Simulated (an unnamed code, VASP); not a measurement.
# InSb: VASP beside the unnamed code

File POSCAR:

```
InSb
1.0
    0.0000000000      3.2977174494      3.2977174494
    3.2977174494      0.0000000000      3.2977174494
    3.2977174494      3.2977174494      0.0000000000
In Sb
1 1
Direct
    0.0000000000      0.0000000000      0.0000000000
    0.2500000000      0.2500000000      0.2500000000
```

File INCAR.step1:

```
SYSTEM = InSb
  PREC = Accurate
  ENCUT = 520
  EDIFF = 1E-5
  ISMEAR = -1
  SIGMA = 0.05
  LREAL = .False.
  LASPH = .True.
  NELM = 100
  ALGO = Normal
  ISIF = 2
  LWAVE = .True.
  LCHARG = .False.
  GGA = PE
  NBANDS = 16
```

File INCAR.step2:

```
SYSTEM = InSb
  PREC = Accurate
  ENCUT = 520
  EDIFF = 1E-6
  ISMEAR = -1
  SIGMA = 0.05
  LREAL = .False.
  LASPH = .True.
  NELM = 100
  ALGO = Normal
  ISIF = 2
  LWAVE = .False.
  LCHARG = .False.
  GGA = PE
  LHFCALC = .True.
  HFSCREEN = 0.2079
  PRECFOCK = Normal
  ISTART = 1
  NBANDS = 16
```

File KPOINTS:

```
regular mesh
0
Gamma
  4 4 4
  0 0 0
```

Input for the unnamed code:

```yaml
crystal:
  lattice:
    - [0.0, 3.297717449419, 3.297717449419]
    - [3.297717449419, 0.0, 3.297717449419]
    - [3.297717449419, 3.297717449419, 0.0]
  atoms:
    - { symbol: In, position: [0.0, 0.0, 0.0] }
    - { symbol: Sb, position: [0.25, 0.25, 0.25] }
kpoints:
  mp_grid: { grid: [4, 4, 4] }
hamiltonian:
  xc: hse06
  pseudopotentials: { kind: paw }
scf:
  occupations: { method: fermi_dirac, width: 0.05 }
  convergence: { dr2_threshold: "1e-10 eV" }
  exx: { energy_threshold: "2e-8 eV", singularity: regularized }
output:
  forces: true
  stress: true
  eigenvalues: true
```

Alike in both runs: task single point; functional HSE06; k mesh 4 × 4 × 4; occupations fermi-dirac, width 0.05 eV; no spin polarisation.

|  | VASP | unnamed code |
| --- | --- | --- |
| version | VASP 6.6.1 | unnamed-code development build |
| potentials or method | VASP PAW PBE potentials, release 64 (In_d, Sb), cutoff 520 eV | plane waves, PAW datasets (generated soft set 1) |
| valence electrons in the cell | 18 | 28 |

|  | VASP | unnamed code | unnamed code less VASP |
| --- | --- | --- | --- |
| gap on the k mesh at the Fermi level (eV) | 0.20 | 0.17 | -0.027 |

VASP's potentials hold 18 valence electrons a cell and the unnamed code's 28, so a difference there can come from the potentials and not from the codes.

Spin-orbit coupling is off throughout.

The command was `mpirun -np 1 vasp_std > vasp.out`.
